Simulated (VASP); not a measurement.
# Os (Pm-3m) in VASP: single point with LDA

Aim: the single point of Os with LDA.

Everything below comes from runs of VASP 6.6.1. Logs are shortened: lines on timing, memory, paths and dates and some standing lists are left out, and cuts for length are marked.

**1. The cell of the first run**

The structure is cubic, space group Pm-3m (No. 221). The conventional cell has a = 3.974 Å, b = 3.974 Å, c = 3.974 Å, α = 90.00°, β = 90.00°, γ = 90.00°. Os (site symmetry m-3m) has 6 Os at 3.97 Å within 5.2 Å.

This isn't the form of Os at room conditions, which is hcp.

**2. Single point, LDA**

Contents of INCAR:

```
SYSTEM = Os
  PREC = Accurate
  ENCUT = 600
  EDIFF = 1E-6
  ISMEAR = 1
  SIGMA = 0.05
  LREAL = .FALSE.
  LASPH = .TRUE.
  NELM = 120
  ALGO = Normal
  ISIF = 2
  LWAVE = .FALSE.
  LCHARG = .TRUE.
  GGA = CA
  LELF = .TRUE.
  LVHAR = .TRUE.
  NBANDS = 10
  GGA_COMPAT = .FALSE.
```

Contents of KPOINTS:

```
regular mesh
0
G
  6 6 6
  0 0 0
```

Contents of POSCAR:

```
Os
1.0
    3.9740970000      0.0000000000      0.0000000000
    0.0000000000      3.9740970000      0.0000000000
    0.0000000000      0.0000000000      3.9740970000
Os
1
Direct
    0.5000000000      0.5000000000      0.5000000000
```

Potentials or basis: VASP PAW LDA potentials, release 64 (Os).

On the command line:

```sh
cat potpaw_LDA.64/Os/POTCAR > POTCAR
mpirun -np 1 vasp_std > vasp.out
```

OUTCAR:

```text
SYSTEM = Os
   PREC = Accurate
   ENCUT = 600
   EDIFF = 1E-6
   ISMEAR = 1
   LREAL = .FALSE.
   LASPH = .TRUE.
   NELM = 120
   ISIF = 2
   GGA = CA

 ion  position               nearest neighbor table
   1  0.500  0.500  0.500-

  LATTYP: Found a simple cubic cell.
 ALAT       =     3.9740970000

  Lattice vectors:

 A1 = (   3.9740970000,   0.0000000000,   0.0000000000)
 A2 = (   0.0000000000,   3.9740970000,   0.0000000000)
 A3 = (   0.0000000000,   0.0000000000,   3.9740970000)

Analysis of symmetry for initial positions (statically):
=====================================================================
 Subroutine PRICEL returns:
 Original cell was already a primitive cell.

 Routine SETGRP: Setting up the symmetry group for a
 simple cubic supercell.

 Subroutine GETGRP returns: Found 48 space group operations
 (whereof 48 operations were pure point group operations)
 out of a pool of 48 trial point group operations.

The static configuration has the point symmetry O_h .

Analysis of symmetry for dynamics (positions and initial velocities):
=====================================================================
 Subroutine PRICEL returns:
 Original cell was already a primitive cell.

 Routine SETGRP: Setting up the symmetry group for a
 simple cubic supercell.

 Subroutine GETGRP returns: Found 48 space group operations
 (whereof 48 operations were pure point group operations)
 out of a pool of 48 trial point group operations.

The dynamic configuration has the point symmetry O_h .

 Subroutine INISYM returns: Found 48 space group operations
 (whereof 48 operations are pure point group operations),
 and found     1 'primitive' translations

----------------------------------------------------------------------------------------

                                     Primitive cell

  volume of cell :      62.7647

  direct lattice vectors                    reciprocal lattice vectors
     3.974097000  0.000000000  0.000000000     0.251629490  0.000000000  0.000000000
     0.000000000  3.974097000  0.000000000     0.000000000  0.251629490  0.000000000
     0.000000000  0.000000000  3.974097000     0.000000000  0.000000000  0.251629490

  length of vectors
     3.974097000  3.974097000  3.974097000     0.251629490  0.251629490  0.251629490

  position of ions in fractional coordinates (direct lattice)
     0.500000000  0.500000000  0.500000000

  ion indices of the primitive-cell ions
   primitive index   ion index
                 1           1

----------------------------------------------------------------------------------------

 KPOINTS: regular mesh

Automatic generation of k-mesh.
 Grid dimensions read from file:
 generate k-points for:    6    6    6

 Generating k-lattice:

  Cartesian coordinates                     Fractional coordinates (reciprocal lattice)
     0.041938248  0.000000000  0.000000000     0.166666667  0.000000000  0.000000000
     0.000000000  0.041938248  0.000000000     0.000000000  0.166666667  0.000000000
     0.000000000  0.000000000  0.041938248     0.000000000  0.000000000  0.166666667

  Length of vectors
     0.041938248  0.041938248  0.041938248

  Shift w.r.t. Gamma in fractional coordinates (k-lattice)
     0.000000000  0.000000000  0.000000000

 Subroutine IBZKPT returns following result:
 ===========================================

 Found     20 irreducible k-points:

 Following reciprocal coordinates:
            Coordinates               Weight
  0.000000  0.000000  0.000000      1.000000
  0.166667  0.000000  0.000000      6.000000
  0.333333  0.000000  0.000000      6.000000
  0.500000  0.000000  0.000000      3.000000
  0.166667  0.166667  0.000000     12.000000
  0.333333  0.166667  0.000000     24.000000
[... 12 lines left out ...]
  0.500000  0.500000  0.333333      6.000000
  0.500000  0.500000  0.500000      1.000000
   k-points           NKPTS =     20   k-points in BZ     NKDIM =     20   number of bands    NBANDS=     10
   number of dos      NEDOS =    301   number of ions     NIONS =      1
   total plane-waves  NPLWV =  32768
   dimension x,y,z NGX =    32 NGY =   32 NGZ =   32
   dimension x,y,z NGXF=    64 NGYF=   64 NGZF=   64
   ions per type =               1
   NGX,Y,Z   is equivalent  to a cutoff of  13.39, 13.39, 13.39 a.u.
   NGXF,Y,Z  is equivalent  to a cutoff of  26.77, 26.77, 26.77 a.u.
 SYSTEM =  Os
   PREC   = accura    normal or accurate (medium, high low for compatibility)
   ISTART =      0    job   : 0-new  1-cont  2-samecut
   ICHARG =      2    charge: 1-file 2-atom 10-const
   ISPIN  =      1    spin polarized calculation?
   LNONCOLLINEAR =      F non collinear calculations
   LSORBIT =      F    spin-orbit coupling
   LASPH  =      T    aspherical Exc in radial PAW
   ENCUT  =  600.0 eV  44.10 Ry    6.64 a.u.   7.94  7.94  7.94*2*pi/ulx,y,z
   NELM   =    120;   NELMIN=  2; NELMDL= -5     # of ELM steps
   EDIFF  = 0.1E-05   stopping-criterion for ELM
   LREAL  =      F    real-space projection
   EDIFFG = 0.1E-04   stopping-criterion for IOM
   NSW    =      0    number of steps for IOM
   IBRION =     -1    ionic relax: 0-MD 1-quasi-New 2-CG
   NFREE  =      0    steps in history (QN), initial steepest desc. (CG)
   ISIF   =      2    stress and relaxation
   ISYM   =      2    0-nonsym 1-usesym 2-fastsym
   POTIM  = 0.5000    time-step for ionic-motion
   TEBEG  =    0.0;   TEEND  =   0.0 temperature during run
   PSTRESS=    0.0 pullay stress
   NELECT =       8.0000    total number of electrons
   NUPDOWN=      -1.0000    fix difference up-down
   EMIN   =  10.00;   EMAX   =-10.00  energy-range for DOS
   EFERMI =   0.00;   METHOD = LEGACY
   ISMEAR =     1;   SIGMA  =   0.05  broadening in eV -4-tet -1-fermi 0-gaus
   EFERMI_NEDOS =   21; number of points for ismear=-14 and -15
   IALGO  =     38    algorithm
   IMIX   =      4    mixing-type and parameters
     AMIX     =   0.40;   BMIX     =  1.00
     AMIX_MAG =   1.60;   BMIX_MAG =  1.00
  volume/ion in A,a.u.               =      62.76       423.56
  Fermi-wavevector in a.u.,A,eV,Ry     =   0.823885  1.556916  9.235441  0.678786
  Thomas-Fermi vector in A             =   1.935473
   LORBIT       =      0    0 simple, 1 ext, 2 COOP (PROOUT), +10 PAW based schemes
   GGA     = CA    functional components
   LHFCALC =     F    Hartree Fock is set to
   AEXX    =    0.0000 exact exchange contribution
   IVDW    =     0    specifies the selected vdW correction
   LEPSILON=     F    determine dielectric tensor
   LRPA    =     F    only Hartree local field effects (RPA)
 non-spin polarized calculation
 Methfessel and Paxton  Order N= 1 SIGMA  =   0.05
  energy-cutoff  :      600.00
  volume of cell :       62.76
 maximum number of plane-waves:      2176
 NGX is ok and might be reduce to    32
   NGX = 15   NGY = 15   NGZ = 15

 number of electron       8.0000002 magnetization

 Free energy of the ion-electron system (eV)
  ---------------------------------------------------
  ext. energy  EPLUGINS =         0.00000000
  ---------------------------------------------------
  free energy    TOTEN  =        -2.82179209 eV

  energy without entropy =       -2.81761186  energy(sigma->0) =       -2.82039868

 E-fermi :  -2.4389     XC(G=0):  -7.0194

 val. band max:       -2.4419465636   @ k =   0.5000   0.3333   0.0000
 cond. band min:      -2.4373458360   @ k =   0.3333   0.3333   0.1667
 fundamental gap:      0.0046007276
 Fermi energy:        -2.4388703291

 k-point     1 :       0.0000    0.0000    0.0000
  band No.  band energies     occupation
      1      -4.9957      2.00000
      2      -3.2639      2.00000
      3      -3.2639      2.00000
      4      -2.2582     -0.00000
      5      -2.2582     -0.00000
      6      -2.2582     -0.00000
      7       5.5219      0.00000
      8       5.5219      0.00000
      9       5.5219      0.00000
     10       7.1504      0.00000

 k-point     2 :       0.1667    0.0000    0.0000
  band No.  band energies     occupation
      1      -4.7444      2.00000
      2      -3.2427      2.00000
      3      -3.1239      2.00000
      4      -2.3369     -0.01404
      5      -2.3369     -0.01404
      6      -2.2516     -0.00000
      7       3.4864      0.00000
      8       5.8567      0.00000
      9       5.8567      0.00000
     10       7.9266      0.00000

 k-point     3 :       0.3333    0.0000    0.0000
  band No.  band energies     occupation
      1      -4.2079      2.00000
      2      -3.1998      2.00000
      3      -2.5865      2.00024
      4      -2.4855      2.03316
      5      -2.4855      2.03316
      6      -2.2383     -0.00000
      7       1.0119      0.00000
      8       6.6540      0.00000
      9       6.6540      0.00000
     10       8.5097      0.00000

 k-point     4 :       0.5000    0.0000    0.0000
  band No.  band energies     occupation
      1      -3.9530      2.00000
      2      -3.1780      2.00000
      3      -2.5558      2.00460
      4      -2.5558      2.00460
      5      -2.2316     -0.00000
      6      -1.7123     -0.00000
      7      -0.5786      0.00000
      8       7.1801      0.00000
      9       7.1801      0.00000
     10       9.1366      0.00000
[... 170 lines left out ...]
 k-point    18 :       0.5000    0.3333    0.3333
  band No.  band energies     occupation
      1      -2.9460      2.00000
      2      -2.8821      2.00000
      3      -2.8014      2.00000
      4      -2.4090      0.16318
      5      -2.2756     -0.00004
      6      -1.1171      0.00000
      7       1.5783      0.00000
      8       3.4656      0.00000
      9       3.6799      0.00000
     10       6.0057      0.00000

 k-point    19 :       0.5000    0.5000    0.3333
  band No.  band energies     occupation
      1      -3.0204      2.00000
      2      -2.8835      2.00000
      3      -2.8835      2.00000
      4      -2.3463     -0.02504
      5      -2.0173     -0.00000
      6      -0.4896      0.00000
      7       2.0313      0.00000
      8       2.0313      0.00000
      9       4.0763      0.00000
     10       5.5670      0.00000

 k-point    20 :       0.5000    0.5000    0.5000
  band No.  band energies     occupation
      1      -2.9871      2.00000
      2      -2.9871      2.00000
      3      -2.9871      2.00000
      4      -2.0128     -0.00000
      5      -2.0128     -0.00000
      6       0.1518      0.00000
      7       2.4666      0.00000
      8       2.4666      0.00000
      9       2.4666      0.00000
     10       6.1270      0.00000

------------------------ aborting loop because EDIFF is reached ----------------------------------------

  FORCE on cell =-STRESS in cart. coord.  units (eV):
  Direction    XX          YY          ZZ          XY          YZ          ZX
  --------------------------------------------------------------------------------------
  -------------------------------------------------------------------------------------
  Total       -4.4496595     -4.4496595     -4.4496595     -0.0000000     -0.0000000      0.0000000
  in kB     -113.5852585   -113.5852585   -113.5852585     -0.0000000     -0.0000000      0.0000000
  external PRESSURE =    -113.5852585 kB  Pullay stress =       0.0000000 kB

 VOLUME and BASIS-vectors are now :
 -----------------------------------------------------------------------------
  energy-cutoff  :      600.00
  volume of cell :       62.76
      direct lattice vectors                 reciprocal lattice vectors
     3.974097000  0.000000000  0.000000000     0.251629490  0.000000000  0.000000000
     0.000000000  3.974097000  0.000000000     0.000000000  0.251629490  0.000000000
     0.000000000  0.000000000  3.974097000     0.000000000  0.000000000  0.251629490

 POSITION                                       TOTAL-FORCE (eV/Angst)
 -----------------------------------------------------------------------------------
      1.98705      1.98705      1.98705         0.000000      0.000000      0.000000
 -----------------------------------------------------------------------------------
    total drift:                                0.000000     -0.000000     -0.000000

  FREE ENERGIE OF THE ION-ELECTRON SYSTEM (eV)
  ---------------------------------------------------
  free  energy   TOTEN  =        -2.8217920855 eV

  energy  without entropy=       -2.8176118563  energy(sigma->0) =       -2.82039868
```

It took 27 s on 1 thread of Intel Xeon 8259CL, shared host; peak memory 0.16 GiB.

Results:

```
Free energy            : -2.8218 eV
Pressure               : -11.4 GPa
Band gap on the k mesh : zero (bands 4 and 5 overlap by 0.47 eV)
```

Caveat: the cell stands under tension; spin-orbit coupling is left out, which moves the levels of the heavy elements.
